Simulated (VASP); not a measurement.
Input of a VASP 6.6.1 run:

The input INCAR:

```
PREC = Accurate
ENCUT = 400
EDIFF = 1E-6
ISMEAR = 0
SIGMA = 0.02
LREAL = False
LASPH = True
NELM = 120
ALGO = Normal
ISIF = 2
LWAVE = False
LCHARG = False
LDIPOL = True
IDIPOL = 3
DIPOL = 0.5 0.5 0.500
GGA = PE
IVDW = 12
NBANDS = 20
GGA_COMPAT = False
NELMDL = -8
```

Contents of KPOINTS:

```
regular mesh
0
Gamma
  9 9 1
```

File POSCAR:

```
SnS2
1.0
    3.4450000000      0.0000000000      0.0000000000
   -1.7225000000      2.9834575160      0.0000000000
    0.0000000000      0.0000000000     31.9155374534
S Sn
2 1
Direct
    0.0000000000      0.0000000000      0.4535166283
    0.6666666667      0.3333333333      0.5465120856
    0.3333333333      0.6666666667      0.5000147042
```

Potentials or basis: VASP PAW PBE potentials, release 64 (S, Sn_d).

Run with:

```sh
$ cat potpaw_PBE.64/S/POTCAR potpaw_PBE.64/Sn_d/POTCAR > POTCAR
$ mpirun -np 1 vasp_std > vasp.out
```

(1) Estimate the band gap on the k mesh.

(2) Predict the largest force.

(3) Estimate the dispersion energy per atom.

Answers

(1) 1.69 eV, indirect (least direct gap 2.11 eV).

(2) 1.046 eV/Å.

(3) -0.265 eV.

Caveat: spin-orbit coupling is left out, which moves the levels of the heavy elements.

Time and hardware: the PBE+D3(BJ) single point behind this (3 atoms in its input) took 1.9 min on one MPI rank of AMD EPYC 9R45 (Zen 5). The host was shared with other jobs, which can slow a run.
